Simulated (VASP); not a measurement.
# Hf in VASP: single point with PBE+D3(BJ)

Aim: the single point of Hf with PBE+D3(BJ).

All numbers are computed with VASP 6.6.1; they aren't measurements. Logs are shortened: lines on timing, memory, paths and dates and some standing lists are left out, and cuts for length are marked.

### 1 The cell of the first run

The cell holds a slab with vacuum, 16 atoms: a = 6.319 Å, b = 6.319 Å, c = 27.310 Å, α = 90.00°, β = 90.00°, γ = 120.00°.

### 2 Single point, PBE+D3(BJ)

The input, INCAR:

```
  ALGO = Normal
  DIPOL = 0.5 0.5 0.392
  EDIFF = 1E-6
  ENCUT = 400
  GGA = PE
  GGA_COMPAT = F
  IDIPOL = 3
  ISIF = 2
  ISMEAR = 1
  IVDW = 12
  LASPH = T
  LCHARG = T
  LDIPOL = T
  LELF = T
  LREAL = F
  LVACPOTAV = T
  LVHAR = T
  LWAVE = F
  NBANDS = 94
  NELM = 120
  NELMDL = -8
  PREC = Accurate
  SIGMA = 0.1
```

The input, KPOINTS:

```
k-points
0
Gamma
  6 6 1
```

The input, POSCAR:

```
Hf
1.0
    0.0000000287      6.3192954764      0.0000000000
   -5.4726704309     -3.1596477134      0.0000000000
    0.0000000000      0.0000000000     27.3101964106
Hf
16
Direct
    0.1666666667      0.3333333333      0.2571115025
    0.1666776305      0.8332844712      0.2570835890
    0.6666068407      0.3333223695      0.2570835890
    0.6667155288      0.8333931593      0.2570835890
    0.3332565230      0.1664534240      0.3435622644
    0.3335465760      0.6668030990      0.3435622644
    0.8331969010      0.1667434770      0.3435622644
    0.8333333333      0.6666666667      0.3435728638
    0.1666666667      0.3333333333      0.4403482234
    0.1667297815      0.8332590496      0.4404141521
    0.6665292681      0.3332702185      0.4404141521
    0.6667409504      0.8334707319      0.4404141521
    0.3331367785      0.1667185282      0.5268496073
    0.3332814718      0.6664182503      0.5268496073
    0.8335817497      0.1668632215      0.5268496073
    0.8333333333      0.6666666667      0.5269586606
```

Potentials or basis: VASP PAW PBE potentials, release 64 (Hf_pv).

Started as:

```console
$ cat potpaw_PBE.64/Hf_pv/POTCAR > POTCAR
$ mpirun -np 1 vasp_std > vasp.out
```

OUTCAR:

```text
EDIFF = 1E-6
   ENCUT = 400
   GGA = PE
   ISIF = 2
   ISMEAR = 1
   IVDW = 12
   LASPH = T
   LREAL = F
   NELM = 120
   NELMDL = -8
   PREC = Accurate
 IVDW          = 12

 ion  position               nearest neighbor table
   1  0.167  0.333  0.257-   5 2.98   6 2.98   7 2.98   3 3.16   4 3.16   2 3.16   2 3.16   4 3.16
                             3 3.16
   2  0.167  0.833  0.257-   5 2.98   6 2.98   8 2.98   1 3.16   3 3.16   4 3.16   3 3.16   4 3.16
                             1 3.16
   3  0.667  0.333  0.257-   7 2.98   5 2.98   8 2.98   1 3.16   2 3.16   4 3.16   2 3.16   4 3.16
                             1 3.16
   4  0.667  0.833  0.257-   6 2.98   7 2.98   8 2.98   1 3.16   3 3.16   2 3.16   3 3.16   2 3.16
                             1 3.16
   5  0.333  0.166  0.344-   2 2.98   1 2.98   3 2.98   6 3.16   7 3.16   8 3.16   8 3.16   6 3.16
                             7 3.16   9 3.21  10 3.21  11 3.21
   6  0.334  0.667  0.344-   4 2.98   1 2.98   2 2.98   7 3.16   5 3.16   8 3.16   8 3.16   7 3.16
                             5 3.16   9 3.21  12 3.21  10 3.21
   7  0.833  0.167  0.344-   3 2.98   1 2.98   4 2.98   6 3.16   5 3.16   8 3.16   8 3.16   6 3.16
                             5 3.16   9 3.21  11 3.21  12 3.21
   8  0.833  0.667  0.344-   4 2.98   3 2.98   2 2.98   6 3.16   5 3.16   7 3.16   7 3.16   5 3.16
                             6 3.16  12 3.21  11 3.21  10 3.21
   9  0.167  0.333  0.440-  13 2.98  14 2.98  15 2.98  11 3.16  12 3.16  10 3.16  10 3.16  12 3.16
                            11 3.16   5 3.21   6 3.21   7 3.21
  10  0.167  0.833  0.440-  14 2.98  13 2.98  16 2.99   9 3.16  11 3.16  12 3.16  11 3.16  12 3.16
                             9 3.16   5 3.21   6 3.21   8 3.21
  11  0.667  0.333  0.440-  13 2.98  15 2.98  16 2.99   9 3.16  10 3.16  12 3.16  10 3.16  12 3.16
                             9 3.16   7 3.21   5 3.21   8 3.21
  12  0.667  0.833  0.440-  15 2.98  14 2.98  16 2.99   9 3.16  11 3.16  10 3.16  11 3.16  10 3.16
                             9 3.16   6 3.21   7 3.21   8 3.21
  13  0.333  0.167  0.527-  11 2.98  10 2.98   9 2.98  14 3.16  15 3.16  16 3.16  16 3.16  14 3.16
                            15 3.16
  14  0.333  0.666  0.527-  10 2.98  12 2.98   9 2.98  15 3.16  13 3.16  16 3.16  16 3.16  15 3.16
                            13 3.16
  15  0.834  0.167  0.527-  12 2.98  11 2.98   9 2.98  14 3.16  13 3.16  16 3.16  16 3.16  14 3.16
                            13 3.16
  16  0.833  0.667  0.527-  12 2.99  11 2.99  10 2.99  14 3.16  13 3.16  15 3.16  15 3.16  13 3.16
                            14 3.16

  LATTYP: Found a hexagonal cell.
 ALAT       =     6.3192954764
 C/A-ratio  =     4.3217153736

  Lattice vectors:

 A1 = (   0.0000000287,   6.3192954764,   0.0000000000)
 A2 = (  -5.4726704309,  -3.1596477134,   0.0000000000)
 A3 = (   0.0000000000,   0.0000000000,  27.3101964106)

Analysis of symmetry for initial positions (statically):
=====================================================================
 Subroutine PRICEL returns:
 Original cell was already a primitive cell.

 Routine SETGRP: Setting up the symmetry group for a
 hexagonal supercell.

 Subroutine GETGRP returns: Found  3 space group operations
 (whereof  1 operations were pure point group operations)
 out of a pool of 24 trial point group operations.

The static configuration has the point symmetry C_1 .
 The point group associated with its full space group is C_3 .

Analysis of symmetry for dynamics (positions and initial velocities):
=====================================================================
 Subroutine PRICEL returns:
 Original cell was already a primitive cell.

 Routine SETGRP: Setting up the symmetry group for a
 hexagonal supercell.

 Subroutine GETGRP returns: Found  3 space group operations
 (whereof  1 operations were pure point group operations)
 out of a pool of 24 trial point group operations.

The dynamic configuration has the point symmetry C_1 .
 The point group associated with its full space group is C_3 .

 Subroutine INISYM returns: Found  3 space group operations
 (whereof  1 operations are pure point group operations),
 and found     1 'primitive' translations

----------------------------------------------------------------------------------------

                                     Primitive cell

  volume of cell :     944.4800

  direct lattice vectors                    reciprocal lattice vectors
     0.000000029  6.319295476  0.000000000    -0.091363075  0.158245489  0.000000000
    -5.472670431 -3.159647713  0.000000000    -0.182726151  0.000000001  0.000000000
[... 46 lines left out ...]
Automatic generation of k-mesh.
 Grid dimensions read from file:
 generate k-points for:    6    6    1

 Generating k-lattice:

  Cartesian coordinates                     Fractional coordinates (reciprocal lattice)
    -0.015227179  0.026374248  0.000000000     0.166666667 -0.000000000  0.000000000
    -0.030454358  0.000000000  0.000000000     0.000000000  0.166666667  0.000000000
     0.000000000  0.000000000  0.036616361     0.000000000  0.000000000  1.000000000

  Length of vectors
     0.030454358  0.030454358  0.036616361

  Shift w.r.t. Gamma in fractional coordinates (k-lattice)
     0.000000000  0.000000000  0.000000000

 Subroutine IBZKPT returns following result:
 ===========================================

 Found      8 irreducible k-points:

 Following reciprocal coordinates:
            Coordinates               Weight
  0.000000  0.000000  0.000000      1.000000
  0.166667 -0.000000  0.000000      6.000000
  0.333333  0.000000  0.000000      6.000000
  0.500000 -0.000000  0.000000      3.000000
  0.166667  0.166667  0.000000      6.000000
  0.333333  0.166667  0.000000      6.000000
 -0.333333  0.500000  0.000000      6.000000
  0.333333  0.333333  0.000000      2.000000
   k-points           NKPTS =      8   k-points in BZ     NKDIM =      8   number of bands    NBANDS=     94
   number of dos      NEDOS =    301   number of ions     NIONS =     16
   total plane-waves  NPLWV = 317520
   dimension x,y,z NGX =    42 NGY =   42 NGZ =  180
   dimension x,y,z NGXF=    84 NGYF=   84 NGZF=  360
   ions per type =              16
   NGX,Y,Z   is equivalent  to a cutoff of  11.05, 11.05, 10.96 a.u.
   NGXF,Y,Z  is equivalent  to a cutoff of  22.10, 22.10, 21.91 a.u.
 SYSTEM =  unknown system
   PREC   = accura    normal or accurate (medium, high low for compatibility)
   ISTART =      0    job   : 0-new  1-cont  2-samecut
   ICHARG =      2    charge: 1-file 2-atom 10-const
   ISPIN  =      1    spin polarized calculation?
   LNONCOLLINEAR =      F non collinear calculations
   LSORBIT =      F    spin-orbit coupling
   LASPH  =      T    aspherical Exc in radial PAW
   ENCUT  =  400.0 eV  29.40 Ry    5.42 a.u.  10.31 10.31 44.54*2*pi/ulx,y,z
   NELM   =    120;   NELMIN=  2; NELMDL= -8     # of ELM steps
   EDIFF  = 0.1E-05   stopping-criterion for ELM
   LREAL  =      F    real-space projection
[... 7 lines left out ...]
   TEBEG  =    0.0;   TEEND  =   0.0 temperature during run
   PSTRESS=    0.0 pullay stress
   NELECT =     160.0000    total number of electrons
   NUPDOWN=      -1.0000    fix difference up-down
   EMIN   =  10.00;   EMAX   =-10.00  energy-range for DOS
   EFERMI =   0.00;   METHOD = LEGACY
   ISMEAR =     1;   SIGMA  =   0.10  broadening in eV -4-tet -1-fermi 0-gaus
   EFERMI_NEDOS =   21; number of points for ismear=-14 and -15
   IALGO  =     38    algorithm
   IMIX   =      4    mixing-type and parameters
     AMIX     =   0.40;   BMIX     =  1.00
     AMIX_MAG =   1.60;   BMIX_MAG =  1.00
  volume/ion in A,a.u.               =      59.03       398.35
  Fermi-wavevector in a.u.,A,eV,Ry     =   0.905838  1.711786 11.164160  0.820543
  Thomas-Fermi vector in A             =   2.029454
   LORBIT       =      0    0 simple, 1 ext, 2 COOP (PROOUT), +10 PAW based schemes
   GGA     = PE    functional components
   LHFCALC =     F    Hartree Fock is set to
   AEXX    =    0.0000 exact exchange contribution
   IVDW    =    12    specifies the selected vdW correction
   LEPSILON=     F    determine dielectric tensor
   LRPA    =     F    only Hartree local field effects (RPA)
 non-spin polarized calculation
 Methfessel and Paxton  Order N= 1 SIGMA  =   0.10
  energy-cutoff  :      400.00
  volume of cell :      944.48
 maximum number of plane-waves:     17192
 NGX is ok and might be reduce to    42

 dipolmoment           0.000000      0.000000     -0.000022 electrons x Angstroem

 number of electron     160.0000000 magnetization

 dipolmoment           0.000000      0.000000      0.000025 electrons x Angstroem

 Free energy of the ion-electron system (eV)
  ---------------------------------------------------
  ext. energy  EPLUGINS =         0.00000000
  ---------------------------------------------------
  free energy    TOTEN  =      -151.13361763 eV

  energy without entropy =     -151.10542605  energy(sigma->0) =     -151.12422044

 E-fermi :  -0.8182     XC(G=0):  -4.9535

 val. band max:       -0.8302957536   @ k =   0.1667   0.1667   0.0000
 cond. band min:      -0.8089431110   @ k =   0.3333   0.3333   0.0000
 fundamental gap:      0.0213526425
 Fermi energy:        -0.8182021231

 k-point     1 :       0.0000    0.0000    0.0000
  band No.  band energies     occupation
      1     -31.8792      2.00000
      2     -31.8792      2.00000
      3     -31.8790      2.00000
      4     -31.8725      2.00000
      5     -31.8596      2.00000
      6     -31.8596      2.00000
[... 749 lines left out ...]
     91      -0.3098     -0.00000
     92      -0.0639     -0.00000
 [bands above 92 left out]

------------------------ aborting loop because EDIFF is reached ----------------------------------------

 Edisp (eV)   -5.44109

 E8    (eV) :    -3.0139

  FORCE on cell =-STRESS in cart. coord.  units (eV):
  Direction    XX          YY          ZZ          XY          YZ          ZX
  --------------------------------------------------------------------------------------
  -------------------------------------------------------------------------------------
  Total      -2.27663    -2.27663    -1.32443     0.00000    -0.00000    -0.00000
  in kB      -3.86198    -3.86198    -2.24671     0.00000    -0.00000    -0.00000
  external pressure =       -3.32 kB  Pullay stress =        0.00 kB

 VOLUME and BASIS-vectors are now :
 -----------------------------------------------------------------------------
  energy-cutoff  :      400.00
  volume of cell :      944.48
      direct lattice vectors                 reciprocal lattice vectors
     0.000000029  6.319295476  0.000000000    -0.091363075  0.158245489  0.000000000
    -5.472670431 -3.159647713  0.000000000    -0.182726151  0.000000001  0.000000000
     0.000000000  0.000000000 27.310196411     0.000000000  0.000000000  0.036616361

 POSITION                                       TOTAL-FORCE (eV/Angst)
 -----------------------------------------------------------------------------------
     -1.82422      0.00000      7.02177        -0.000000      0.000000      0.043258
     -4.56029     -1.57960      7.02100         0.002385     -0.002045      0.042339
     -1.82416      3.15930      7.02100        -0.002963     -0.001043      0.042339
     -4.56089      1.57994      7.02100         0.000579      0.003088      0.042339
     -0.91094      1.58001      9.38275        -0.006259     -0.002344     -0.015908
     -3.64919      0.00092      9.38275         0.005160     -0.004248     -0.015908
[... 8 lines left out ...]
     -0.91319      4.74042     14.38837         0.001236     -0.001655     -0.039938
     -3.64845      3.15965     14.39134        -0.000000      0.000000     -0.054025
 -----------------------------------------------------------------------------------
    total drift:                                0.000001      0.000001     -0.000875

  FREE ENERGIE OF THE ION-ELECTRON SYSTEM (eV)
  ---------------------------------------------------
  free  energy   TOTEN  =      -156.5747041985 eV

  energy  without entropy=     -156.5465126178  energy(sigma->0) =     -156.56530700

 vacuum level on the upper side and lower side of the slab         3.614         3.614
```

Run time: 66 min. Hardware: 1 thread of Oxide Virtual Turin-like, shared host; peak memory 0.76 GiB.

What came out:

| Property | Result |
| --- | --- |
| Free energy | -156.5747 eV |
| Largest force | 0.054 eV/Å |
| Band gap on the k mesh | zero (bands 80 and 81 overlap by 1.05 eV) |
| Dispersion energy per atom | -0.340 eV |

Forces on the atoms (eV/Å):
```
Hf   0.000  0.000  0.043
Hf   0.002 -0.002  0.042
Hf  -0.003 -0.001  0.042
Hf   0.001  0.003  0.042
Hf  -0.006 -0.002 -0.016
Hf   0.005 -0.004 -0.016
Hf   0.001  0.007 -0.016
Hf   0.000  0.000 -0.016
Hf   0.000  0.000  0.015
Hf   0.002 -0.007  0.017
Hf  -0.007  0.002  0.017
Hf   0.005  0.005  0.017
Hf   0.001  0.002 -0.040
Hf  -0.002  0.000 -0.040
Hf   0.001 -0.002 -0.040
Hf   0.000  0.000 -0.054
```

Levels at points of the mesh, in eV from the Fermi level:
```tsv
k point	band 78	band 79	band 80	band 81	band 82	band 83
(0.00, 0.00, 0.00)	0.16	0.49	0.63	0.63	0.63	1.07
(0.50, 0.00, 0.00)	-0.59	-0.44	-0.44	-0.18	-0.18	-0.02
```

Caveat: spin-orbit coupling is left out, which moves the levels of the heavy elements.

The gap in the log of VASP goes by the Fermi energy; the results here count the filled bands.